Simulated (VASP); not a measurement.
Runs of VASP 6.6.1 on Mn. The structure is that of space group Im-3m (No. 229), or close to it. The cells are those of the table. This isn't the form of Mn at room conditions, which is a 58-atom cubic cell.

| task | cell | k mesh for the DOS | occupations for the DOS | gap on the mesh (eV) | pressure (GPa) | moment (μB) |
| --- | --- | --- | --- | --- | --- | --- |
| electric field gradients | a = 2.422 Å, angles 109.5°, 1 atom | - | - | none | (b) | 0.87 |
| electric field gradients | a = 2.442 Å, angles 109.5°, 1 atom | - | - | none | -5.7 | 0.92 |
| single point | a = 2.422 Å, angles 109.5°, 1 atom | 30 × 30 × 30 | tetrahedron | - | - | 0.87 |
| electric field gradients | a = 2.461 Å, angles 109.5°, 1 atom | - | - | none | (a) | 0.96 |

Alike in all rows: level PBE; potentials or basis VASP PAW PBE potentials, release 64 (Mn_pv); spin collinear, ferromagnetic start; k mesh 20 × 20 × 20; cutoff (eV) 520; smearing fermi-dirac 0.03 eV.

Estimate the missing entries.

(a) -10.7; (b) 0.1.

Caveats: the cell stands under tension (at least some runs).

A gap of «none» marks levels without a gap at the run's occupations.

Timing: 4 timed runs behind this took 40 to 90 s of wall time each, on one MPI rank of Intel Xeon 6975P-C (Granite Rapids). Launch command: `mpirun -np 1 vasp_std > vasp.out`. The hosts were shared with other jobs, which can slow a run.
